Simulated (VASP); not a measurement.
# GaAs (F-43m) in VASP: further runs

GaAs is run at these levels: PBEsol; tasks: single point.

Program: VASP 6.6.1. These are calculated values, not measurements. Logs are shortened: lines on timing, memory, paths and dates and some standing lists are left out, and cuts for length are marked.

### 1 The cell of the first run

Symmetry: F-43m, No. 216, cubic system. The conventional cell has a = 5.739 Å, b = 5.739 Å, c = 5.739 Å, α = 90.00°, β = 90.00°, γ = 90.00°. Within 3.3 Å of Ga (site symmetry -43m) lie 4 As at 2.49 Å. Within 3.3 Å of As (site symmetry -43m) lie 4 Ga at 2.49 Å.

### 2 Single point, PBEsol (Bi replaced by As, lengths x 0.936, strained)

Input file INCAR:

```
SYSTEM = GaAs
PREC = Accurate
ENCUT = 500
EDIFF = 1E-6
ISMEAR = 0
SIGMA = 0.1
LREAL = .False.
LASPH = .True.
NELM = 120
ALGO = Normal
ISIF = 2
LWAVE = .False.
LCHARG = .False.
GGA = PS
NBANDS = 16
GGA_COMPAT = .False.
```

Input file KPOINTS:

```
Automatic mesh
0
Gamma
  6 6 6
  0 0 0
```

Input file POSCAR:

```
GaAs
1.0
    0.0000000000      2.8697120256      2.8697120256
    2.8697120256      0.0000000000      2.8697120256
    2.8697120256      2.8697120256      0.0000000000
Ga As
1 1
Direct
    0.2500000000      0.2500000000      0.2500000000
    0.0000000000      0.0000000000      0.0000000000
```

Potentials or basis: VASP PAW PBE potentials, release 64 (Ga_d, As).

The run is started by

```bash
$ cat potpaw_PBE.64/Ga_d/POTCAR potpaw_PBE.64/As/POTCAR > POTCAR
$ mpirun -np 1 vasp_std > vasp.out
```

OUTCAR:

```text
SYSTEM = GaAs
   PREC = Accurate
   ENCUT = 500
   EDIFF = 1E-6
   ISMEAR = 0
   LREAL = .False.
   LASPH = .True.
   NELM = 120
   ISIF = 2
   GGA = PS

 ion  position               nearest neighbor table
   1  0.250  0.250  0.250-   2 2.49   2 2.49   2 2.49   2 2.49
   2  0.000  0.000  0.000-   1 2.49   1 2.49   1 2.49   1 2.49

  LATTYP: Found a face centered cubic cell.
 ALAT       =     5.7394240512

  Lattice vectors:

 A1 = (   0.0000000000,   2.8697120256,   2.8697120256)
 A2 = (   2.8697120256,   0.0000000000,   2.8697120256)
 A3 = (   2.8697120256,   2.8697120256,   0.0000000000)

Analysis of symmetry for initial positions (statically):
=====================================================================
 Subroutine PRICEL returns:
 Original cell was already a primitive cell.

 Routine SETGRP: Setting up the symmetry group for a
 face centered cubic supercell.

 Subroutine GETGRP returns: Found 24 space group operations
 (whereof 24 operations were pure point group operations)
 out of a pool of 48 trial point group operations.

The static configuration has the point symmetry T_d .

Analysis of symmetry for dynamics (positions and initial velocities):
=====================================================================
 Subroutine PRICEL returns:
 Original cell was already a primitive cell.

 Routine SETGRP: Setting up the symmetry group for a
 face centered cubic supercell.

 Subroutine GETGRP returns: Found 24 space group operations
 (whereof 24 operations were pure point group operations)
 out of a pool of 48 trial point group operations.

The dynamic configuration has the point symmetry T_d .

 Subroutine INISYM returns: Found 24 space group operations
 (whereof 24 operations are pure point group operations),
 and found     1 'primitive' translations

----------------------------------------------------------------------------------------

                                     Primitive cell

  volume of cell :      47.2656

  direct lattice vectors                    reciprocal lattice vectors
     0.000000000  2.869712026  2.869712026    -0.174233510  0.174233510  0.174233510
     2.869712026  0.000000000  2.869712026     0.174233510 -0.174233510  0.174233510
     2.869712026  2.869712026  0.000000000     0.174233510  0.174233510 -0.174233510

  length of vectors
     4.058385667  4.058385667  4.058385667     0.301781292  0.301781292  0.301781292

  position of ions in fractional coordinates (direct lattice)
     0.250000000  0.250000000  0.250000000
     0.000000000  0.000000000  0.000000000

  ion indices of the primitive-cell ions
   primitive index   ion index
                 1           1
                 2           2

----------------------------------------------------------------------------------------

 KPOINTS: Automatic mesh

Automatic generation of k-mesh.
 Grid dimensions read from file:
 generate k-points for:    6    6    6

 Generating k-lattice:

  Cartesian coordinates                     Fractional coordinates (reciprocal lattice)
    -0.029038918  0.029038918  0.029038918     0.166666667  0.000000000  0.000000000
     0.029038918 -0.029038918  0.029038918     0.000000000  0.166666667  0.000000000
     0.029038918  0.029038918 -0.029038918     0.000000000  0.000000000  0.166666667

  Length of vectors
     0.050296882  0.050296882  0.050296882

  Shift w.r.t. Gamma in fractional coordinates (k-lattice)
     0.000000000  0.000000000  0.000000000

 Subroutine IBZKPT returns following result:
 ===========================================

 Found     16 irreducible k-points:

 Following reciprocal coordinates:
            Coordinates               Weight
  0.000000  0.000000  0.000000      1.000000
  0.166667  0.000000  0.000000      8.000000
  0.333333  0.000000  0.000000      8.000000
  0.500000  0.000000  0.000000      4.000000
  0.166667  0.166667  0.000000      6.000000
  0.333333  0.166667  0.000000     24.000000
[... 8 lines left out ...]
 -0.333333  0.333333  0.166667     24.000000
 -0.333333  0.500000  0.166667     12.000000
   k-points           NKPTS =     16   k-points in BZ     NKDIM =     16   number of bands    NBANDS=     16
   number of dos      NEDOS =    301   number of ions     NIONS =      2
   total plane-waves  NPLWV =  27000
   dimension x,y,z NGX =    30 NGY =   30 NGZ =   30
   dimension x,y,z NGXF=    60 NGYF=   60 NGZF=   60
   ions per type =               1   1
   NGX,Y,Z   is equivalent  to a cutoff of  12.29, 12.29, 12.29 a.u.
   NGXF,Y,Z  is equivalent  to a cutoff of  24.58, 24.58, 24.58 a.u.
 SYSTEM =  GaAs
   PREC   = accura    normal or accurate (medium, high low for compatibility)
   ISTART =      0    job   : 0-new  1-cont  2-samecut
   ICHARG =      2    charge: 1-file 2-atom 10-const
   ISPIN  =      1    spin polarized calculation?
   LNONCOLLINEAR =      F non collinear calculations
   LSORBIT =      F    spin-orbit coupling
   LASPH  =      T    aspherical Exc in radial PAW
   ENCUT  =  500.0 eV  36.75 Ry    6.06 a.u.   7.40  7.40  7.40*2*pi/ulx,y,z
   NELM   =    120;   NELMIN=  2; NELMDL= -5     # of ELM steps
   EDIFF  = 0.1E-05   stopping-criterion for ELM
   LREAL  =      F    real-space projection
   EDIFFG = 0.1E-04   stopping-criterion for IOM
   NSW    =      0    number of steps for IOM
   IBRION =     -1    ionic relax: 0-MD 1-quasi-New 2-CG
   NFREE  =      0    steps in history (QN), initial steepest desc. (CG)
   ISIF   =      2    stress and relaxation
   ISYM   =      2    0-nonsym 1-usesym 2-fastsym
   POTIM  = 0.5000    time-step for ionic-motion
   TEBEG  =    0.0;   TEEND  =   0.0 temperature during run
   PSTRESS=    0.0 pullay stress
   NELECT =      18.0000    total number of electrons
   NUPDOWN=      -1.0000    fix difference up-down
   EMIN   =  10.00;   EMAX   =-10.00  energy-range for DOS
   EFERMI =   0.00;   METHOD = LEGACY
   ISMEAR =     0;   SIGMA  =   0.10  broadening in eV -4-tet -1-fermi 0-gaus
   EFERMI_NEDOS =   21; number of points for ismear=-14 and -15
   IALGO  =     38    algorithm
   IMIX   =      4    mixing-type and parameters
     AMIX     =   0.40;   BMIX     =  1.00
     AMIX_MAG =   1.60;   BMIX_MAG =  1.00
  volume/ion in A,a.u.               =      23.63       159.48
  Fermi-wavevector in a.u.,A,eV,Ry     =   1.186636  2.242416 19.158417  1.408104
  Thomas-Fermi vector in A             =   2.322804
   LORBIT       =      0    0 simple, 1 ext, 2 COOP (PROOUT), +10 PAW based schemes
   GGA     = PS    functional components
   LHFCALC =     F    Hartree Fock is set to
   AEXX    =    0.0000 exact exchange contribution
   IVDW    =     0    specifies the selected vdW correction
   LEPSILON=     F    determine dielectric tensor
   LRPA    =     F    only Hartree local field effects (RPA)
 non-spin polarized calculation
 Gauss-broadening in eV      SIGMA  =   0.10
  energy-cutoff  :      500.00
  volume of cell :       47.27
 maximum number of plane-waves:      1243
 NGX is ok and might be reduce to    30
   NGX = 15   NGY = 15   NGZ = 15

 number of electron      17.9999986 magnetization

 Free energy of the ion-electron system (eV)
  ---------------------------------------------------
  ext. energy  EPLUGINS =         0.00000000
  ---------------------------------------------------
  free energy    TOTEN  =        -9.05079856 eV

  energy without entropy =       -9.05020293  energy(sigma->0) =       -9.05050075

 E-fermi :   3.4887     XC(G=0):  -9.5683

 val. band max:        3.4007640027   @ k =   0.0000   0.0000   0.0000
 cond. band min:       3.5217587264   @ k =   0.0000   0.0000   0.0000
 fundamental gap:      0.1209947237
 Fermi energy:         3.4887313649

 k-point     1 :       0.0000    0.0000    0.0000
  band No.  band energies     occupation
      1     -11.3094      2.00000
      2     -11.3094      2.00000
      3     -11.3094      2.00000
      4     -11.2401      2.00000
      5     -11.2401      2.00000
      6      -9.0362      2.00000
[... 8 lines left out ...]
     15      13.3902      0.00000
     16      13.3902      0.00000

 k-point     2 :       0.1667    0.0000    0.0000
  band No.  band energies     occupation
      1     -11.3278      2.00000
      2     -11.3042      2.00000
      3     -11.3042      2.00000
      4     -11.2402      2.00000
      5     -11.2402      2.00000
      6      -8.7352      2.00000
[... 8 lines left out ...]
     15      12.3191      0.00000
     16      12.3191      0.00000

 k-point     3 :       0.3333    0.0000    0.0000
  band No.  band energies     occupation
      1     -11.3611      2.00000
      2     -11.2957      2.00000
      3     -11.2957      2.00000
      4     -11.2387      2.00000
      5     -11.2387      2.00000
      6      -7.9612      2.00000
[... 8 lines left out ...]
     15      12.8946      0.00000
     16      12.8946      0.00000

 k-point     4 :       0.5000    0.0000    0.0000
  band No.  band energies     occupation
      1     -11.3764      2.00000
      2     -11.2926      2.00000
      3     -11.2926      2.00000
      4     -11.2368      2.00000
      5     -11.2368      2.00000
      6      -7.3939      2.00000
[... 8 lines left out ...]
     15      14.9859      0.00000
     16      14.9859      0.00000
[... 172 lines left out ...]
 k-point    14 :       0.5000    0.3333    0.1667
  band No.  band energies     occupation
      1     -11.3822      2.00000
      2     -11.2860      2.00000
      3     -11.2800      2.00000
      4     -11.2489      2.00000
      5     -11.2348      2.00000
      6      -7.3430      2.00000
[... 8 lines left out ...]
     15      14.1931      0.00000
     16      16.0984      0.00000

 k-point    15 :      -0.3333    0.3333    0.1667
  band No.  band energies     occupation
      1     -11.3888      2.00000
      2     -11.2856      2.00000
      3     -11.2757      2.00000
      4     -11.2469      2.00000
      5     -11.2369      2.00000
      6      -6.8832      2.00000
[... 8 lines left out ...]
     15      15.2058      0.00000
     16      15.7668      0.00000

 k-point    16 :      -0.3333    0.5000    0.1667
  band No.  band energies     occupation
      1     -11.3968      2.00000
      2     -11.2787      2.00000
      3     -11.2702      2.00000
      4     -11.2529      2.00000
      5     -11.2338      2.00000
      6      -6.6704      2.00000
[... 8 lines left out ...]
     15      15.2654      0.00000
     16      16.3512      0.00000

------------------------ aborting loop because EDIFF is reached ----------------------------------------

  FORCE on cell =-STRESS in cart. coord.  units (eV):
  Direction    XX          YY          ZZ          XY          YZ          ZX
  --------------------------------------------------------------------------------------
  -------------------------------------------------------------------------------------
  Total       -0.7400826     -0.7400826     -0.7400826     -0.0000000      0.0000000     -0.0000000
  in kB      -25.0868314    -25.0868314    -25.0868314     -0.0000000      0.0000000     -0.0000000
  external PRESSURE =     -25.0868314 kB  Pullay stress =       0.0000000 kB

 VOLUME and BASIS-vectors are now :
 -----------------------------------------------------------------------------
  energy-cutoff  :      500.00
  volume of cell :       47.27
      direct lattice vectors                 reciprocal lattice vectors
     0.000000000  2.869712026  2.869712026    -0.174233510  0.174233510  0.174233510
     2.869712026  0.000000000  2.869712026     0.174233510 -0.174233510  0.174233510
     2.869712026  2.869712026  0.000000000     0.174233510  0.174233510 -0.174233510

 POSITION                                       TOTAL-FORCE (eV/Angst)
 -----------------------------------------------------------------------------------
      1.43486      1.43486      1.43486        -0.000000     -0.000000     -0.000000
      0.00000      0.00000      0.00000         0.000000      0.000000      0.000000
 -----------------------------------------------------------------------------------
    total drift:                               -0.000000     -0.000000     -0.000000

  FREE ENERGIE OF THE ION-ELECTRON SYSTEM (eV)
  ---------------------------------------------------
  free  energy   TOTEN  =        -9.0507985642 eV

  energy  without entropy=       -9.0502029293  energy(sigma->0) =       -9.05050075
```

Wall time 20 s (1 thread of Intel Xeon 8259CL, shared host); peak memory 0.17 GiB.

What came out:

* Free energy: -9.0508 eV
* Pressure: -2.5 GPa
* Band gap on the k mesh: 0.12 eV

Levels at points of the mesh, in eV from the valence-band top:
```csv
k point,band 5,band 6,band 7,band 8,band 9,band 10,band 11,band 12,band 13,band 14
"(0.00, 0.00, 0.00)",-14.64,-12.44,0.00,0.00,0.00,0.12,3.67,3.67,3.67,7.25
"(0.50, 0.00, 0.00)",-14.64,-10.79,-6.45,-1.08,-1.08,0.80,4.56,4.56,7.53,9.94
"(0.50, 0.50, 0.00)",-14.63,-10.11,-6.65,-2.55,-2.55,1.43,1.59,9.77,9.77,10.47
```

Caveat: the cell differs from its parent crystal (Bi replaced by As, lengths x 0.936, strained); the PAW data sets were made with another functional, which shifts forces and pressure a little.

### 3 Single point, PBEsol (Bi replaced by As, lengths x 0.936, strained)

INCAR, as its differences from that of step 2:

```diff
@@ -5,3 +5,3 @@
 ISMEAR = 0
-SIGMA = 0.1
+SIGMA = 0.01
 LREAL = .False.
```

Input file KPOINTS:

```
regular mesh
0
Gamma
  10 10 10
  0 0 0
```

POSCAR is that of step 2.

Potentials or basis: VASP PAW PBE potentials, release 64 (Ga_d, As).

The run is started by

```bash
$ cat potpaw_PBE.64/Ga_d/POTCAR potpaw_PBE.64/As/POTCAR > POTCAR
$ mpirun -np 1 vasp_std > vasp.out
```

Run time: 69 s. Hardware: 1 thread of Intel Xeon 8259CL, shared host; peak memory 0.19 GiB.

Results (log left out):

```yaml
Free_energy: -9.0764 eV
Pressure: -2.5 GPa
Band_gap_on_the_k_mesh: 0.12 eV
```

Levels at points of the mesh, in eV from the valence-band top:
| k point | band 5 | band 6 | band 7 | band 8 | band 9 | band 10 | band 11 | band 12 | band 13 | band 14 |
| --- | --- | --- | --- | --- | --- | --- | --- | --- | --- | --- |
| (0.00, 0.00, 0.00) | -14.63 | -12.44 | 0.00 | 0.00 | 0.00 | 0.12 | 3.68 | 3.68 | 3.68 | 7.25 |
| (0.50, 0.00, 0.00) | -14.63 | -10.80 | -6.44 | -1.08 | -1.08 | 0.81 | 4.57 | 4.57 | 7.53 | 9.94 |
| (0.50, 0.50, 0.00) | -14.62 | -10.11 | -6.64 | -2.54 | -2.54 | 1.43 | 1.59 | 9.77 | 9.77 | 10.47 |

Caveat: the cell differs from its parent crystal (Bi replaced by As, lengths x 0.936, strained); the PAW data sets were made with another functional, which shifts forces and pressure a little.
